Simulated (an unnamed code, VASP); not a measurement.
**One calculation of Li2Zn3S, two programs**

INCAR

```
PREC = Accurate
ENCUT = 750
EDIFF = 1E-7
ISMEAR = 0
SIGMA = 0.1
LREAL = False
LASPH = True
NELM = 120
ALGO = Normal
ISIF = 3
LWAVE = False
LCHARG = False
GGA = PE
IBRION = 2
NSW = 100
EDIFFG = -0.01
GGA_COMPAT = False
NELMIN = 4
```

KPOINTS

```
Automatic mesh
0
Gamma
  12 12 8
```

POSCAR

```
Li2Zn3S
1.0
    4.8272889181      0.0000000000      0.0000000000
   -2.4136444591      4.1805548345      0.0000000000
    0.0000000000      0.0000000000      5.3415153203
Li Zn S
2 3 1
Direct
    0.3333333333      0.6666666667      0.0000000000
    0.6666666667      0.3333333333      0.0000000000
    0.5000000000      0.0000000000      0.5000000000
    0.5000000000      0.5000000000      0.5000000000
    0.0000000000      0.5000000000      0.5000000000
    0.0000000000      0.0000000000      0.0000000000
```

Input for the unnamed code:

```yaml
crystal:
  lattice:
    - [4.8272889181, 0.0, 0.0]
    - [-2.4136444591, 4.1805548345, 0.0]
    - [0.0, 0.0, 5.3415153203]
  atoms:
    - { symbol: Li, position: [0.3333333333, 0.6666666667, 0.0] }
    - { symbol: Li, position: [0.6666666667, 0.3333333333, 0.0] }
    - { symbol: Zn, position: [0.5, 0.0, 0.5] }
    - { symbol: Zn, position: [0.5, 0.5, 0.5] }
    - { symbol: Zn, position: [0.0, 0.5, 0.5] }
    - { symbol: S, position: [0.0, 0.0, 0.0] }
basis:
  ecutwfc: 420
kpoints:
  mp_grid: { grid: [12, 12, 8] }
hamiltonian:
  xc: pbe
scf:
  occupations: { method: gaussian, width: 0.1 }
output:
  forces: true
  stress: true
  eigenvalues: true
  write_density: true
  write_potential: true
  elf: true
  volumetric_format: npy
relax:
  adjacent_minimum: "off"
  f_tol: 0.01
  max_steps: 80
  cell: { stress_tol: 0.05 }
```

Change from the starting cell: species swapped into the LaAl2Ag3 type (P6/mmm, No. 191).

Alike in both runs: task relaxation of cell and atoms; functional PBE; k mesh 12 × 12 × 8; occupations gaussian, width 0.1 eV; no spin polarisation.

|  | VASP | unnamed code |
| --- | --- | --- |
| version | VASP 6.6.1 | unnamed code |
| potentials or method | VASP PAW PBE potentials, release 64 (Li_sv, Zn, S) | scalar-relativistic, plane waves, PAW |
| plane-wave cutoff (eV) | 750 | 420 |
| valence electrons in the cell | 48 | 48 |

The unnamed code gave:

```
gap on the k mesh at the Fermi level, each at its own relaxed structure (eV)  : none
relaxed volume (Å³/atom)                                                      : 18.32
relaxed length of the cell vector where the two differ most in proportion (Å) : 5.463
```

Which values does VASP return?

gap on the k mesh at the Fermi level, each at its own relaxed structure (eV): none; relaxed volume (Å³/atom): 18.30; relaxed length of the cell vector where the two differ most in proportion (Å): 5.439.

A gap of «none» marks a metal or a gap that the smearing closes.

Run times:

|  | unnamed code | VASP |
| --- | --- | --- |
| wall time | 94 s | not given |
| run on | 1 thread | 1 core |
| processor | Arm Neoverse V2 | Intel Xeon 6975P-C (Granite Rapids) |
| launch command | `dft run input.yaml --threads 1 --pin off --max-ram 2048MiB --backend cpu --events-out ev --progress --plain --runs-dir out` | `mpirun -np 1 vasp_std > vasp.out` |

Each run was timed once on a shared host, so it is rough. The unnamed code's time covers its whole relaxation, of 5 steps. The unnamed code was a development build. These times show the scale of the cost.
